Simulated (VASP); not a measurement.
Runs of VASP 6.6.1 on ZrO2. The structure is that of space group P4_2/nmc (No. 137), or close to it. The cells are those of the table. 

| cell | gap on the mesh (eV) | pressure (GPa) | largest force (eV/Å) |
| --- | --- | --- | --- |
| a = 3.583, b = 3.601, c = 5.228 Å, 6 atoms | 4.63 | (b) | 0.10 |
| a = 3.529, b = 3.601, c = 5.228 Å, 6 atoms | (a) | 5.7 | 0.42 |
| a = 3.565, b = 3.601, c = 5.228 Å, 6 atoms | 4.65 | 2.8 | 0.20 |
| a = 3.547, b = 3.601, c = 5.228 Å, 6 atoms | 4.66 | 4.2 | 0.31 |

Alike in all rows: task single point; level r2SCAN; potentials or basis VASP PAW PBE potentials, release 64 (Zr_sv, O); no spin polarisation; k mesh 6 × 6 × 6; cutoff (eV) 660; smearing gaussian 0.05 eV.

Q: Fill in the values left out.

A: (a) 4.68; (b) 1.4.

Caveats: the PAW data sets were made with another functional, which shifts forces and pressure a little; the stress differs along the axes, from 3 to 10 GPa (at least some runs); the stress differs along the axes, from 2 to 7 GPa (at least some runs).

A k mesh can miss the band edges, and the runs leave out spin-orbit coupling on Zr.

Time and hardware: 4 timed runs behind this (r2SCAN single point; inputs of 6 atoms) took 10 to 17 min of wall time each, on one MPI rank of virtual AMD Turin. Launch command: `mpirun -np 1 vasp_std > vasp.out`. The hosts were shared with other jobs, which can slow a run.
